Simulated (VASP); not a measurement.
# ZrS2 (P-3m1) in VASP: notebook, part 3 of 3

VASP 6.6.1.

## Step 4: Single point, r2SCAN

The input, POSCAR:

```
ZrS2
1.0
    3.6913830000      0.0000000000      0.0000000000
   -1.8456915000      3.1968314531      0.0000000000
    0.0000000000      0.0000000000      6.0410770000
Zr S
1 2
Direct
    0.0000000000      0.0000000000      0.0000000000
    0.6666666667      0.3333333333      0.7620900000
    0.3333333333      0.6666666667      0.2379100000
```

The input, INCAR.step1:

```
PREC = Accurate
ENCUT = 550
ISMEAR = -1
SIGMA = 0.02
LREAL = False
LASPH = True
NELM = 120
NBANDS = 19
GGA = PE
ALGO = Normal
EDIFF = 1E-5
LWAVE = True
LCHARG = False
GGA_COMPAT = False
```

The input, INCAR.step2:

```
PREC = Accurate
ENCUT = 550
EDIFF = 1E-6
ISMEAR = -1
SIGMA = 0.02
LREAL = False
LASPH = True
NELM = 120
ALGO = Normal
ISIF = 2
LWAVE = False
LCHARG = True
METAGGA = R2SCAN
LMIXTAU = True
LELF = True
LVHAR = True
NBANDS = 19
ISTART = 1
GGA_COMPAT = False
```

The input, KPOINTS:

```
Automatic mesh
0
Gamma
  5 5 3
```

Potentials or basis: VASP PAW PBE potentials, release 64 (Zr_sv, S).

On the command line:

```console
cat potpaw_PBE.64/Zr_sv/POTCAR potpaw_PBE.64/S/POTCAR > POTCAR
cp INCAR.step1 INCAR
mpirun -np 1 vasp_std > vasp.out
cp INCAR.step2 INCAR
mpirun -np 1 vasp_std > vasp.out
```

OUTCAR:

```text
PREC = Accurate
   ENCUT = 550
   EDIFF = 1E-6
   ISMEAR = -1
   LREAL = False
   LASPH = True
   NELM = 120
   ISIF = 2
   METAGGA = R2SCAN
   ISTART = 1

 ion  position               nearest neighbor table
   1  0.000  0.000  0.000-   2 2.57   3 2.57   2 2.57   3 2.57   2 2.57   3 2.57
   2  0.667  0.333  0.762-   1 2.57   1 2.57   1 2.57
   3  0.333  0.667  0.238-   1 2.57   1 2.57   1 2.57

  LATTYP: Found a hexagonal cell.
 ALAT       =     3.6913830000
 C/A-ratio  =     1.6365348705

  Lattice vectors:

 A1 = (   3.6913830000,   0.0000000000,   0.0000000000)
 A2 = (  -1.8456915000,   3.1968314531,   0.0000000000)
 A3 = (   0.0000000000,   0.0000000000,   6.0410770000)

Analysis of symmetry for initial positions (statically):
=====================================================================
 Subroutine PRICEL returns:
 Original cell was already a primitive cell.

 Routine SETGRP: Setting up the symmetry group for a
 hexagonal supercell.

 Subroutine GETGRP returns: Found 12 space group operations
 (whereof 12 operations were pure point group operations)
 out of a pool of 24 trial point group operations.

The static configuration has the point symmetry D_3d.

Analysis of symmetry for dynamics (positions and initial velocities):
=====================================================================
 Subroutine PRICEL returns:
 Original cell was already a primitive cell.

 Routine SETGRP: Setting up the symmetry group for a
 hexagonal supercell.

 Subroutine GETGRP returns: Found 12 space group operations
 (whereof 12 operations were pure point group operations)
 out of a pool of 24 trial point group operations.

The dynamic configuration has the point symmetry D_3d.

[... 98 lines left out ...]
   NELECT =      24.0000    total number of electrons
   NUPDOWN=      -1.0000    fix difference up-down
   EMIN   =  10.00;   EMAX   =-10.00  energy-range for DOS
   EFERMI =   0.00;   METHOD = LEGACY
   ISMEAR =    -1;   SIGMA  =   0.02  broadening in eV -4-tet -1-fermi 0-gaus
   EFERMI_NEDOS =   21; number of points for ismear=-14 and -15
   IALGO  =     38    algorithm
   IMIX   =      4    mixing-type and parameters
     AMIX     =   0.40;   BMIX     =  1.00
     AMIX_MAG =   1.60;   BMIX_MAG =  1.00
  volume/ion in A,a.u.               =      23.76       160.36
  Fermi-wavevector in a.u.,A,eV,Ry     =   1.138861  2.152136 17.646825  1.297005
  Thomas-Fermi vector in A             =   2.275565
   LORBIT       =      0    0 simple, 1 ext, 2 COOP (PROOUT), +10 PAW based schemes
   METAGGA = R2SCAN    functional components
   LHFCALC =     F    Hartree Fock is set to
   AEXX    =    0.0000 exact exchange contribution
   IVDW    =     0    specifies the selected vdW correction
   LEPSILON=     F    determine dielectric tensor
   LRPA    =     F    only Hartree local field effects (RPA)
 non-spin polarized calculation
  energy-cutoff  :      550.00
  volume of cell :       71.29
 maximum number of plane-waves:      2102
   NGX = 15   NGY = 15   NGZ = 23

 number of electron      23.9999999 magnetization

 Free energy of the ion-electron system (eV)
  ---------------------------------------------------
  ext. energy  EPLUGINS =         0.00000000
  ---------------------------------------------------
  free energy    TOTEN  =       -44.14194637 eV

  energy without entropy =      -44.14194637  energy(sigma->0) =      -44.14194637

 E-fermi :   4.3365     XC(G=0):  -9.8465

 val. band max:        3.8547522780   @ k =   0.0000   0.0000   0.0000
 cond. band min:       5.3272448226   @ k =   0.0000   0.4000   0.3333
 fundamental gap:      1.4724925446
 Fermi energy:         4.3364791878

 k-point     1 :       0.0000    0.0000    0.0000
  band No.  band energies     occupation
      1     -46.7655      2.00000
      2     -24.1170      2.00000
      3     -23.9618      2.00000
      4     -23.9618      2.00000
      5      -9.2081      2.00000
      6      -7.7600      2.00000
[... 241 lines left out ...]
      6      -7.8105      2.00000
[... 11 lines left out ...]
     18      11.7565      0.00000
     19      12.8916      0.00000

------------------------ aborting loop because EDIFF is reached ----------------------------------------

  FORCE on cell =-STRESS in cart. coord.  units (eV):
  Direction    XX          YY          ZZ          XY          YZ          ZX
  --------------------------------------------------------------------------------------
  -------------------------------------------------------------------------------------
  Total        0.0576121      0.0576121     -0.0094868      0.0000000      0.0000000      0.0000000
  in kB        1.2947958      1.2947958     -0.2132095      0.0000000      0.0000000      0.0000000
  external PRESSURE =       0.7921274 kB  Pullay stress =       0.0000000 kB

 VOLUME and BASIS-vectors are now :
 -----------------------------------------------------------------------------
  energy-cutoff  :      550.00
  volume of cell :       71.29
      direct lattice vectors                 reciprocal lattice vectors
     3.691383000  0.000000000  0.000000000     0.270901177  0.156404868  0.000000000
    -1.845691500  3.196831453  0.000000000     0.000000000  0.312809735  0.000000000
     0.000000000  0.000000000  6.041077000     0.000000000  0.000000000  0.165533397

 POSITION                                       TOTAL-FORCE (eV/Angst)
 -----------------------------------------------------------------------------------
      0.00000      0.00000      0.00000         0.000000      0.000000      0.000000
      1.84569      1.06561      4.60384        -0.000000     -0.000000      0.028710
     -0.00000      2.13122      1.43723         0.000000      0.000000     -0.028710
 -----------------------------------------------------------------------------------
    total drift:                                0.000000      0.000000     -0.000000

  FREE ENERGIE OF THE ION-ELECTRON SYSTEM (eV)
  ---------------------------------------------------
  free  energy   TOTEN  =       -44.1419463658 eV

  energy  without entropy=      -44.1419463658  energy(sigma->0) =      -44.14194637
```

It took 98 s on 1 thread of Intel Xeon 8259CL, shared host; peak memory 0.2 GiB.

Results:

```
Free energy            : -44.1419 eV
Pressure               : 0.1 GPa
Largest force          : 0.029 eV/Å
Band gap on the k mesh : 1.47 eV (least direct gap 1.95 eV)
```

Forces on the atoms (eV/Å):
```
Zr   0.000  0.000  0.000
S    0.000  0.000  0.029
S    0.000  0.000 -0.029
```

Caveat: the PAW data sets were made with another functional, which shifts forces and pressure a little.

## Step 5: Single point, r2SCAN

POSCAR is that of step 4.

The input, INCAR.step1:

```
PREC = Accurate ; ENCUT = 550
ISMEAR = -1 ; SIGMA = 0.02
LREAL = F ; LASPH = T
NELM = 120 ; NBANDS = 19
GGA = PE ; ALGO = Normal
EDIFF = 1E-5 ; LWAVE = T
LCHARG = F ; GGA_COMPAT = F
```

The input, INCAR.step2:

```
PREC = Accurate ; ENCUT = 550
EDIFF = 1E-6 ; ISMEAR = -1
SIGMA = 0.02 ; LREAL = F
LASPH = T ; NELM = 120
ALGO = Normal ; ISIF = 2
LWAVE = F ; LCHARG = F
METAGGA = R2SCAN ; LMIXTAU = T
NBANDS = 19 ; ISTART = 1
GGA_COMPAT = F
```

The input, KPOINTS:

```
Automatic mesh
0
Gamma
  6 6 3
```

On the command line:

```console
cat potpaw_PBE.64/Zr_sv/POTCAR potpaw_PBE.64/S/POTCAR > POTCAR
cp INCAR.step1 INCAR
mpirun -np 1 vasp_std > vasp.out
cp INCAR.step2 INCAR
mpirun -np 1 vasp_std > vasp.out
```

It took 99 s on 1 thread of Intel Xeon 8259CL, shared host; peak memory 0.2 GiB.

It converged, with:

```
Free energy            : -44.1549 eV
Pressure               : 0.0 GPa
Largest force          : 0.023 eV/Å
Band gap on the k mesh : 1.43 eV (least direct gap 1.95 eV)
```

Forces on the atoms (eV/Å):
```
Zr   0.000  0.000  0.000
S    0.000  0.000  0.023
S    0.000  0.000 -0.023
```

Levels at points of the mesh, in eV from the valence-band top:
| k point | band 10 | band 11 | band 12 | band 13 | band 14 | band 15 |
| --- | --- | --- | --- | --- | --- | --- |
| (0.00, 0.00, 0.00) | -0.06 | -0.06 | -0.01 | 1.95 | 1.95 | 2.84 |
| (0.50, 0.00, 0.00) | -2.34 | -1.66 | -1.18 | 1.54 | 3.66 | 3.94 |

Caveat: the PAW data sets were made with another functional, which shifts forces and pressure a little.

## Step 6: Overview

| k mesh | gap on the mesh (eV) | pressure (GPa) | largest force (eV/Å) |
| --- | --- | --- | --- |
| 3 × 3 × 2 | 1.56 | 0.5 | 0.11 |
| 4 × 4 × 2 | 1.37 | 0.3 | 0.04 |
| 5 × 5 × 3 | 1.47 | 0.1 | 0.03 |
| 6 × 6 × 3 | 1.43 | 0.0 | 0.02 |

Alike in all rows: task single point; level r2SCAN; potentials or basis VASP PAW PBE potentials, release 64 (Zr_sv, S); no spin polarisation; cell as given; cutoff (eV) 550; smearing fermi-dirac 0.02 eV.

Caveats: some runs use coarse meshes; the PAW data sets were made with another functional, which shifts forces and pressure a little.

Total energies depend on the potentials used, so only differences within one code and one set of settings carry meaning.
